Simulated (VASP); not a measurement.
# Ca (P6_3/mmc) in VASP: notebook

The runs below take Ca through vibrations by perturbation theory, with PBEsol.

All numbers are computed with VASP 6.6.1; they aren't measurements. Logs are shortened: lines on timing, memory, paths and dates and some standing lists are left out, and cuts for length are marked.

**1. The cell of the first run**

Symmetry: P6_3/mmc, No. 194, hexagonal system. Conventional cell: a = 3.825 Å, b = 3.825 Å, c = 6.309 Å, α = 90.00°, β = 90.00°, γ = 120.00°. Within 5.0 Å of Ca (site symmetry -6m2) lie 12 Ca at 3.83 to 3.85 Å.

This isn't the form of Ca at room conditions, which is fcc.

**2. Vibrations by perturbation theory, PBEsol (39.98 Å³/atom)**

Contents of INCAR:

```
  ALGO = Normal
  EDIFF = 1E-8
  ENCUT = 520
  GGA = PS
  IBRION = 8
  ISIF = 2
  ISMEAR = -1
  LASPH = T
  LCHARG = F
  LREAL = F
  LWAVE = F
  NBANDS = 17
  NELM = 80
  NSW = 1
  PREC = Accurate
  SIGMA = 0.05
```

Contents of KPOINTS:

```
k-points
0
Gamma
  12 12 6
```

Contents of POSCAR:

```
Ca
1.0
    3.8254332394      0.0000000000      0.0000000000
   -1.9127166197      3.3129223658      0.0000000000
    0.0000000000      0.0000000000      6.3089524998
Ca
2
Direct
    0.3333333333      0.6666666667      0.2500000000
    0.6666666667      0.3333333333      0.7500000000
```

Potentials or basis: VASP PAW PBE potentials, release 64 (Ca_sv).

Command:

```
$ cat potpaw_PBE.64/Ca_sv/POTCAR > POTCAR
$ mpirun -np 1 vasp_std > vasp.out
```

OUTCAR:

```text
EDIFF = 1E-8
   ENCUT = 520
   GGA = PS
   IBRION = 8
   ISIF = 2
   ISMEAR = -1
   LASPH = T
   LREAL = F
   NELM = 80
   NSW = 1
   PREC = Accurate

 ion  position               nearest neighbor table
   1  0.333  0.667  0.250-
   2  0.667  0.333  0.750-

  LATTYP: Found a hexagonal cell.
 ALAT       =     3.8254332394
 C/A-ratio  =     1.6492125480

  Lattice vectors:

 A1 = (   3.8254332394,   0.0000000000,   0.0000000000)
 A2 = (  -1.9127166197,   3.3129223658,   0.0000000000)
 A3 = (   0.0000000000,   0.0000000000,   6.3089524998)

Analysis of symmetry for initial positions (statically):
=====================================================================
 Subroutine PRICEL returns:
 Original cell was already a primitive cell.

 Routine SETGRP: Setting up the symmetry group for a
 hexagonal supercell.

 Subroutine GETGRP returns: Found 24 space group operations
 (whereof 12 operations were pure point group operations)
 out of a pool of 24 trial point group operations.

The static configuration has the point symmetry D_3d.
 The point group associated with its full space group is D_6h.

Analysis of symmetry for dynamics (positions and initial velocities):
=====================================================================
 Subroutine PRICEL returns:
 Original cell was already a primitive cell.

 Routine SETGRP: Setting up the symmetry group for a
 hexagonal supercell.

 Subroutine GETGRP returns: Found 24 space group operations
 (whereof 12 operations were pure point group operations)
 out of a pool of 24 trial point group operations.

The dynamic configuration has the point symmetry D_3d.
 The point group associated with its full space group is D_6h.

 Subroutine INISYM returns: Found 24 space group operations
 (whereof 12 operations are pure point group operations),
 and found     1 'primitive' translations

[... 638 lines left out ...]
  Total        0.1800937      0.1800937      0.2112115      0.0000000     -0.0000000      0.0000000
  in kB        3.6087770      3.6087770      4.2323256      0.0000000     -0.0000000      0.0000000
  external PRESSURE =       3.8166265 kB  Pullay stress =       0.0000000 kB

 VOLUME and BASIS-vectors are now :
 -----------------------------------------------------------------------------
  energy-cutoff  :      520.00
  volume of cell :       79.96
      direct lattice vectors                 reciprocal lattice vectors
     3.825433239  0.000000000  0.000000000     0.261408300  0.150924152  0.000000000
    -1.912716620  3.312922366  0.000000000     0.000000000  0.301848305  0.000000000
     0.000000000  0.000000000  6.308952500     0.000000000  0.000000000  0.158504918

 POSITION                                       TOTAL-FORCE (eV/Angst)
 -----------------------------------------------------------------------------------
     -0.00000      2.20861      1.57724         0.000000     -0.000000      0.000000
      1.91272      1.10431      4.73171        -0.000000      0.000000     -0.000000
 -----------------------------------------------------------------------------------
    total drift:                               -0.000000      0.000000      0.000000

  FREE ENERGIE OF THE ION-ELECTRON SYSTEM (eV)
  ---------------------------------------------------
  free  energy   TOTEN  =        -4.2681840644 eV

  energy  without entropy=       -4.2497926588  energy(sigma->0) =       -4.25898836

[... ionic steps 2 to 3 ...]

--------------------------------------- Ionic step        4  -------------------------------------------

------------------------ aborting loop because EDIFF is reached ----------------------------------------

[... ionic steps 5 to 5 ...]

--------------------------------------- Ionic step        6  -------------------------------------------

 Free energy of the ion-electron system (eV)
  ---------------------------------------------------
  ---------------------------------------------------
  free energy    TOTEN  =        -0.43304549 eV

  energy without entropy =       -0.43304549

------------------------ aborting loop because EDIFF is reached ----------------------------------------

 INTERNAL STRAIN TENSOR  FOR ION    1  DIRECTION 3   (eV/Angst):
 -----------------------------------------------------------------------------
     0.00255  0.00000  0.00000
     0.00000  0.00255  0.00000
     0.00000  0.00000 -0.00744

 INTERNAL STRAIN TENSOR FOR ION    2 for displacements in x,y,z  (eV/Angst):
          X           Y           Z          XY          YZ          ZX
  --------------------------------------------------------------------------------
  x     0.00000     0.00000     0.00000     1.02255     0.00000     0.00000
  y     1.02255    -1.02255     0.00000    -0.00000     0.00000     0.00000
  z     0.00000     0.00000     0.00000     0.00000    -0.00000     0.00000

 SECOND DERIVATIVES (NOT SYMMETRIZED)
 ------------------------------------
               1X          1Y          1Z          2X          2Y          2Z
  1X    -0.383069    0.000000    0.000000    0.383069    0.000000    0.000000
  1Y     0.000000   -0.383069    0.000000   -0.000000    0.383069    0.000000
  1Z     0.000000    0.000000   -1.920853    0.000000    0.000000    1.920853
  2X     0.383069    0.000000    0.000000   -0.383069    0.000000    0.000000
  2Y    -0.000000    0.383069    0.000000    0.000000   -0.383069    0.000000
  2Z     0.000000    0.000000    1.920853    0.000000    0.000000   -1.920853

 Eigenvectors and eigenvalues of the dynamical matrix
 ----------------------------------------------------

   1 f  =    4.840160 THz    30.411623 2PiTHz  161.450366 cm-1    20.017285 meV
             X         Y         Z           dx          dy          dz
     -0.000000  2.208615  1.577238     0.000000    0.000000    0.707107
      1.912717  1.104307  4.731714     0.000000    0.000000   -0.707107
[... 21 lines left out ...]
   6 f  =    0.000000 THz     0.000000 2PiTHz    0.000001 cm-1     0.000000 meV
             X         Y         Z           dx          dy          dz
     -0.000000  2.208615  1.577238     0.695889    0.124455   -0.015772
      1.912717  1.104307  4.731714     0.695889    0.124455   -0.015772

--------------------------------------------------------------------------------------------------------

 ELASTIC MODULI CONTR FROM IONIC RELAXATION (kBar)
 Direction    XX          YY          ZZ          XY          YZ          ZX
 --------------------------------------------------------------------------------
 XX         -54.6959     54.6959      0.0000     -0.0000      0.0000      0.0000
 YY          54.6959    -54.6959      0.0000      0.0000      0.0000      0.0000
 ZZ           0.0000      0.0000      0.0000      0.0000      0.0000      0.0000
 XY          -0.0000      0.0000      0.0000    -54.6959      0.0000      0.0000
 YZ           0.0000      0.0000      0.0000      0.0000     -0.0000      0.0000
 ZX           0.0000      0.0000      0.0000      0.0000      0.0000      0.0000
 --------------------------------------------------------------------------------
```

OSZICAR:

```text
N       E                     dE             d eps       ncg     rms          rms(c)
DAV:   1     0.171836395406E+03    0.17184E+03   -0.10153E+04  2584   0.107E+03
DAV:   2     0.485496912275E+01   -0.16698E+03   -0.16496E+03  2945   0.317E+02
DAV:   3    -0.398862535643E+01   -0.88436E+01   -0.87822E+01  4961   0.542E+01
DAV:   4    -0.427734128435E+01   -0.28872E+00   -0.28794E+00  3199   0.100E+01
[... 66 lines left out ...]
RMM:  25    -0.433045460239E+00   -0.84326E-07    0.16911E-06  8434   0.131E-03    0.112E-05
RMM:  26    -0.433045435257E+00    0.24982E-07    0.18375E-06  8490   0.130E-03    0.118E-05
RMM:  27    -0.433045473394E+00   -0.38137E-07    0.11711E-06  8445   0.129E-03    0.125E-05
RMM:  28    -0.433045493122E+00   -0.19728E-07    0.77651E-07  8507   0.128E-03    0.127E-05
 Linear response finished
```

Run time: 19 min. Hardware: 1 thread of Intel Xeon 8259CL, shared host; peak memory 0.81 GiB.

Results:

```
Highest phonon frequency at Γ : 161 cm⁻¹
```

Phonon frequencies in cm⁻¹ (negative: imaginary):
```csv
q point,frequencies
"(0.000, 0.000, 0.000)",0 0 0 72 72 161
```

Caveat: the PAW data sets were made with another functional, which shifts forces and pressure a little.

**3. Vibrations by perturbation theory, PBEsol**

This run uses another cell than the first one, of 40.79 Å³/atom.

Contents of INCAR:

```
SYSTEM = Ca
ALGO = Normal
EDIFF = 1E-8
ENCUT = 520
GGA = PS
IBRION = 8
ISIF = 2
ISMEAR = -1
LASPH = .True.
LCHARG = .False.
LREAL = .False.
LWAVE = .False.
NBANDS = 17
NELM = 60
NSW = 1
PREC = Accurate
SIGMA = 0.05
```

Contents of KPOINTS:

```
k-points
0
Gamma
  12 12 6
  0 0 0
```

Contents of POSCAR:

```
Ca
1.0
    3.8512815454      0.0000000000      0.0000000000
   -1.9256407727      3.3353076554      0.0000000000
    0.0000000000      0.0000000000      6.3515818503
Ca
2
Direct
    0.3333333333      0.6666666667      0.2500000000
    0.6666666667      0.3333333333      0.7500000000
```

Potentials or basis: VASP PAW PBE potentials, release 64 (Ca_sv).

Command:

```
$ cat potpaw_PBE.64/Ca_sv/POTCAR > POTCAR
$ mpirun -np 1 vasp_std > vasp.out
```

OUTCAR:

```text
SYSTEM = Ca
   EDIFF = 1E-8
   ENCUT = 520
   GGA = PS
   IBRION = 8
   ISIF = 2
   ISMEAR = -1
   LASPH = .True.
   LREAL = .False.
   NELM = 60
   NSW = 1
   PREC = Accurate

 ion  position               nearest neighbor table
   1  0.333  0.667  0.250-
   2  0.667  0.333  0.750-

  LATTYP: Found a hexagonal cell.
 ALAT       =     3.8512815454
 C/A-ratio  =     1.6492125479

  Lattice vectors:

 A1 = (   3.8512815454,   0.0000000000,   0.0000000000)
 A2 = (  -1.9256407727,   3.3353076554,   0.0000000000)
 A3 = (   0.0000000000,   0.0000000000,   6.3515818503)

Analysis of symmetry for initial positions (statically):
=====================================================================
 Subroutine PRICEL returns:
 Original cell was already a primitive cell.

 Routine SETGRP: Setting up the symmetry group for a
 hexagonal supercell.

 Subroutine GETGRP returns: Found 24 space group operations
 (whereof 12 operations were pure point group operations)
 out of a pool of 24 trial point group operations.

The static configuration has the point symmetry D_3d.
 The point group associated with its full space group is D_6h.

Analysis of symmetry for dynamics (positions and initial velocities):
=====================================================================
 Subroutine PRICEL returns:
 Original cell was already a primitive cell.

 Routine SETGRP: Setting up the symmetry group for a
 hexagonal supercell.

 Subroutine GETGRP returns: Found 24 space group operations
 (whereof 12 operations were pure point group operations)
 out of a pool of 24 trial point group operations.

The dynamic configuration has the point symmetry D_3d.
 The point group associated with its full space group is D_6h.

 Subroutine INISYM returns: Found 24 space group operations
 (whereof 12 operations are pure point group operations),
 and found     1 'primitive' translations

----------------------------------------------------------------------------------------

                                     Primitive cell

  volume of cell :      81.5874

  direct lattice vectors                    reciprocal lattice vectors
     3.851281545  0.000000000  0.000000000     0.259653829  0.149911208  0.000000000
    -1.925640773  3.335307655  0.000000000     0.000000000  0.299822416  0.000000000
     0.000000000  0.000000000  6.351581850     0.000000000  0.000000000  0.157441095

  length of vectors
     3.851281545  3.851281545  6.351581850     0.299822416  0.299822416  0.157441095

  position of ions in fractional coordinates (direct lattice)
     0.333333333  0.666666667  0.250000000
     0.666666667  0.333333333  0.750000000
[... 133 lines left out ...]

 k-point     1 :       0.0000    0.0000    0.0000
  band No.  band energies     occupation
      1     -39.7272      2.00000
      2     -39.7115      2.00000
      3     -20.8653      2.00000
      4     -20.7383      2.00000
      5     -20.7383      2.00000
      6     -20.7175      2.00000
[... 457 lines left out ...]
      4     -20.8186      2.00000
      5     -20.8008      2.00000
      6     -20.7641      2.00000
[... 9 lines left out ...]
     16       5.4318      0.00000
     17       5.5272      0.00000

 [... further k-points ...]
[... 5 lines left out ...]
  --------------------------------------------------------------------------------------
  -------------------------------------------------------------------------------------
  Total       -0.0020040     -0.0020040      0.0078011     -0.0000000      0.0000000      0.0000000
  in kB       -0.0393530     -0.0393530      0.1531939     -0.0000000      0.0000000      0.0000000
  external PRESSURE =       0.0248293 kB  Pullay stress =       0.0000000 kB

 VOLUME and BASIS-vectors are now :
 -----------------------------------------------------------------------------
  energy-cutoff  :      520.00
  volume of cell :       81.59
      direct lattice vectors                 reciprocal lattice vectors
     3.851281545  0.000000000  0.000000000     0.259653829  0.149911208  0.000000000
    -1.925640773  3.335307655  0.000000000     0.000000000  0.299822416  0.000000000
     0.000000000  0.000000000  6.351581850     0.000000000  0.000000000  0.157441095

 POSITION                                       TOTAL-FORCE (eV/Angst)
 -----------------------------------------------------------------------------------
     -0.00000      2.22354      1.58790         0.000000     -0.000000     -0.000000
      1.92564      1.11177      4.76369        -0.000000      0.000000      0.000000
 -----------------------------------------------------------------------------------
    total drift:                               -0.000000      0.000000      0.000000

  FREE ENERGIE OF THE ION-ELECTRON SYSTEM (eV)
  ---------------------------------------------------
  free  energy   TOTEN  =        -4.2704551474 eV

  energy  without entropy=       -4.2518287242  energy(sigma->0) =       -4.26114194

[... ionic steps 2 to 3 ...]

--------------------------------------- Ionic step        4  -------------------------------------------

------------------------ aborting loop because EDIFF is reached ----------------------------------------

[... ionic steps 5 to 5 ...]

--------------------------------------- Ionic step        6  -------------------------------------------

 Free energy of the ion-electron system (eV)
  ---------------------------------------------------
  ---------------------------------------------------
  free energy    TOTEN  =        -0.43325203 eV

  energy without entropy =       -0.43325203

------------------------ aborting loop because EDIFF is reached ----------------------------------------

 INTERNAL STRAIN TENSOR  FOR ION    1  DIRECTION 3   (eV/Angst):
 -----------------------------------------------------------------------------
     0.00303  0.00000  0.00000
     0.00000  0.00303  0.00000
     0.00000  0.00000 -0.00756

 INTERNAL STRAIN TENSOR FOR ION    2 for displacements in x,y,z  (eV/Angst):
          X           Y           Z          XY          YZ          ZX
  --------------------------------------------------------------------------------
  x     0.00000     0.00000     0.00000     0.98066     0.00000     0.00000
  y     0.98066    -0.98066     0.00000     0.00000     0.00000     0.00000
  z    -0.00000     0.00000     0.00000     0.00000     0.00000     0.00000

 SECOND DERIVATIVES (NOT SYMMETRIZED)
 ------------------------------------
               1X          1Y          1Z          2X          2Y          2Z
  1X    -0.384771    0.000000    0.000000    0.384771    0.000000    0.000000
  1Y     0.000000   -0.384771    0.000000    0.000000    0.384771    0.000000
  1Z     0.000000    0.000000   -1.811688   -0.000000    0.000000    1.811688
  2X     0.384771    0.000000    0.000000   -0.384771    0.000000    0.000000
  2Y     0.000000    0.384771    0.000000    0.000000   -0.384771    0.000000
  2Z    -0.000000    0.000000    1.811688    0.000000    0.000000   -1.811688

 Eigenvectors and eigenvalues of the dynamical matrix
 ----------------------------------------------------

   1 f  =    4.700613 THz    29.534820 2PiTHz  156.795561 cm-1    19.440163 meV
             X         Y         Z           dx          dy          dz
     -0.000000  2.223538  1.587895    -0.000000    0.000000    0.707107
      1.925641  1.111769  4.763686     0.000000   -0.000000   -0.707107
[... 11 lines left out ...]
   4 f  =    0.000000 THz     0.000000 2PiTHz    0.000001 cm-1     0.000000 meV
             X         Y         Z           dx          dy          dz
     -0.000000  2.223538  1.587895     0.203818   -0.571238    0.363518
      1.925641  1.111769  4.763686     0.203818   -0.571238    0.363518

   5 f/i=    0.000000 THz     0.000000 2PiTHz    0.000001 cm-1     0.000000 meV
             X         Y         Z           dx          dy          dz
     -0.000000  2.223538  1.587895     0.585468   -0.042017   -0.394287
      1.925641  1.111769  4.763686     0.585468   -0.042017   -0.394287

   6 f/i=    0.000000 THz     0.000000 2PiTHz    0.000001 cm-1     0.000000 meV
             X         Y         Z           dx          dy          dz
     -0.000000  2.223538  1.587895     0.340126    0.414635    0.460860
      1.925641  1.111769  4.763686     0.340126    0.414635    0.460860

--------------------------------------------------------------------------------------------------------

 ELASTIC MODULI CONTR FROM IONIC RELAXATION (kBar)
 Direction    XX          YY          ZZ          XY          YZ          ZX
 --------------------------------------------------------------------------------
 XX         -49.0820     49.0820      0.0000     -0.0000      0.0000      0.0000
 YY          49.0820    -49.0820      0.0000      0.0000      0.0000      0.0000
 ZZ           0.0000      0.0000      0.0000      0.0000      0.0000      0.0000
 XY          -0.0000      0.0000      0.0000    -49.0820      0.0000      0.0000
 YZ           0.0000      0.0000      0.0000      0.0000      0.0000      0.0000
 ZX           0.0000      0.0000      0.0000      0.0000      0.0000      0.0000
 --------------------------------------------------------------------------------
```

OSZICAR:

```text
N       E                     dE             d eps       ncg     rms          rms(c)
DAV:   1     0.170816721812E+03    0.17082E+03   -0.10132E+04  2584   0.107E+03
DAV:   2     0.491696781383E+01   -0.16590E+03   -0.16371E+03  2869   0.314E+02
DAV:   3    -0.399846469318E+01   -0.89154E+01   -0.88261E+01  5014   0.538E+01
DAV:   4    -0.427918697865E+01   -0.28072E+00   -0.27944E+00  3302   0.100E+01
[... 53 lines left out ...]
RMM:  12    -0.433251966142E+00   -0.61006E-07   -0.75750E-07  8373   0.178E-03    0.119E-04
RMM:  13    -0.433252152074E+00   -0.18593E-06    0.13096E-06  8346   0.150E-03    0.133E-04
RMM:  14    -0.433252165853E+00   -0.13779E-07    0.18138E-06  8051   0.136E-03    0.132E-04
RMM:  15    -0.433252031414E+00    0.13444E-06    0.18118E-06  8061   0.131E-03    0.127E-04
 Linear response finished
```

stdout:

```text
POSCAR found type information on POSCAR Ca
 POSCAR found :  1 types and       2 ions
 scaLAPACK will be used
 -----------------------------------------------------------------------------
|                                                                             |
|                                                                             |
|     You enforced a specific xc type in the INCAR file but a different       |
|     I HOPE YOU KNOW WHAT YOU ARE DOING!                                     |
|                                                                             |
 -----------------------------------------------------------------------------

 LDA part: xc-table for (Slater+PW92), standard interpolation
 POSCAR, INCAR and KPOINTS ok, starting setup
 FFT: planning ... GRIDC
 FFT: planning ... GRID_SOFT
 FFT: planning ... GRID
 WAVECAR not read
 entering main loop
 Linear response reoptimize wavefunctions to high precision
 Linear response DOF=           2
 Linear response progress:
 first order change of Fermi-energy   0.16473E-04
 force on displaced ion       1 direction 1 :  -0.385   0.000   0.000
 Linear response progress:
 first order change of Fermi-energy   0.89585E-04
 force on displaced ion       1 direction 3 :   0.000   0.000  -1.812
 Linear response finished
```

Wall time 19 min (1 thread of Intel Xeon 8259CL, shared host); peak memory 0.84 GiB.

What came out:

```
Highest phonon frequency at Γ : 157 cm⁻¹
```

Phonon frequencies in cm⁻¹ (negative: imaginary):
```csv
q point,frequencies
"(0.000, 0.000, 0.000)",0 0 0 72 72 157
```

Caveat: the PAW data sets were made with another functional, which shifts forces and pressure a little.

[end of part 1 of 2]
